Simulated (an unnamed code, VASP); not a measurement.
## One calculation of Ti, two programs

Contents of POSCAR:

```
Ti
1.0
   -1.4633053825      1.6258948694      1.6258948694
    1.4633053825     -1.6258948694      1.6258948694
    1.4633053825      1.6258948694     -1.6258948694
Ti
1
Direct
    0.0000000000      0.0000000000      0.0000000000
```

INCAR.step1

```
SYSTEM = Ti
PREC = Accurate
ENCUT = 520
ISMEAR = 0
SIGMA = 0.15
LREAL = .FALSE.
LASPH = .TRUE.
NELM = 100
NBANDS = 12
GGA = PE
ALGO = Normal
EDIFF = 1E-4
LWAVE = .TRUE.
LCHARG = .FALSE.
```

File INCAR.step2:

```
SYSTEM = Ti
PREC = Accurate
ENCUT = 520
EDIFF = 1E-7
ISMEAR = 0
SIGMA = 0.15
LREAL = .FALSE.
LASPH = .TRUE.
NELM = 100
ALGO = Normal
ISIF = 2
LWAVE = .FALSE.
LCHARG = .FALSE.
METAGGA = R2SCAN
LMIXTAU = .TRUE.
NBANDS = 12
ISTART = 1
```

KPOINTS

```
regular mesh
0
G
  26 26 26
  0 0 0
```

Input for the unnamed code:

```yaml
crystal:
  lattice:
    - [-1.4633053825, 1.6258948694, 1.6258948694]
    - [1.4633053825, -1.6258948694, 1.6258948694]
    - [1.4633053825, 1.6258948694, -1.6258948694]
  atoms:
    - { symbol: Ti, position: [0.0, 0.0, 0.0] }
basis:
  ecutwfc: 500
kpoints:
  mp_grid: { grid: [26, 26, 26] }
hamiltonian:
  xc: r2scan
scf:
  occupations: { method: gaussian, width: 0.15 }
output:
  forces: true
  stress: true
  eigenvalues: true
```

Change from the starting cell: strain -0.1000 x Voigt [1, 0, 0, 0, 0, 0], atoms carried along.

Alike in both runs: task single point; functional r2SCAN; k mesh 26 × 26 × 26; occupations gaussian, width 0.15 eV; no spin polarisation.

|  | VASP | unnamed code |
| --- | --- | --- |
| version | VASP 6.6.1 | unnamed code |
| potentials or method | VASP PAW PBE potentials, release 64 (Ti_sv) | scalar-relativistic, plane waves, PAW |
| plane-wave cutoff (eV) | 520 | 500 |
| valence electrons in the cell | 12 | 12 |

The unnamed code gave:

- gap on the k mesh at the Fermi level (eV): none
- pressure (GPa): 14.0
- traceless stress, the component that is largest in VASP (GPa): -1.26

Q: Estimate VASP's values.

A: gap on the k mesh at the Fermi level (eV): none; pressure (GPa): 14.6; traceless stress, the component that is largest in VASP (GPa): -1.26.

VASP's potentials were made for PBE, not for r2SCAN. A gap of «none» marks a metal or a gap that the smearing closes. With one functional, cell and mesh, what is left measures potentials, basis and numerics.

How long it took:

|  | unnamed code | VASP |
| --- | --- | --- |
| wall time | 25 s | not given |
| run on | 1 thread | 1 core |
| processor | Arm Neoverse V1 | virtual AMD Turin |
| launch command | `dft run input.yaml --threads 1 --pin off --max-ram 2560MiB --backend cpu --events-out ev --progress --plain --runs-dir out` | `mpirun -np 1 vasp_std > vasp.out` |

Each run was timed once on a host shared with other jobs, which can slow it. A run may also have computed things that aren't shown. The unnamed code was a development build.
